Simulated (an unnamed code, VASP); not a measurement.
KI in VASP and in the unnamed code

```xyz
4
Lattice="2.4714 -4.2801 0.0000 2.4714 4.2801 0.0000 0.0000 0.0000 8.5908" Properties=species:S:1:pos:R:3 pbc="T T T"
K     2.4714    0.0000    4.2954
K     2.4714    0.0000    0.0000
I     2.4714   -2.8540    2.1477
I     2.4714    2.8540    6.4431
```

Change from the starting cell: biaxial_xy strain +0.9%.

Alike in both runs: task single point; functional PBE; k mesh 6 × 6 × 4; occupations fermi-dirac, width 0.02 eV; no spin polarisation.

|  | VASP | unnamed code |
| --- | --- | --- |
| version | VASP 6.6.1 | unnamed code |
| potentials or method | VASP PAW PBE potentials, release 64 (K_sv, I) | plane waves, PAW |
| plane-wave cutoff (eV) | 500 | 420 |
| valence electrons in the cell | 32 | 52 |

The unnamed code gave:

- gap on the k mesh at the Fermi level (eV): 3.83
- pressure (GPa): 0.2
- traceless stress, the component that is largest in VASP (GPa): 0.06

Question: What did VASP give for the same quantities?

Answer: gap on the k mesh at the Fermi level (eV): 3.83; pressure (GPa): 0.3; traceless stress, the component that is largest in VASP (GPa): 0.06.

VASP's potentials hold 32 valence electrons a cell and the unnamed code's 52, so a difference there can come from the potentials and not from the codes.

Neither program's run includes spin-orbit coupling.

Run times:

- unnamed code: 8.7 s of wall time on 4 threads of an Arm Neoverse N1, started by `dft run input.yaml --threads 4 --pin off --max-ram 3686MiB --backend cpu --events-out ev --progress --plain --runs-dir out`.

Each run was timed once on a host shared with other jobs, which can slow it. A time includes anything else that the run computed. The unnamed code was a development build.
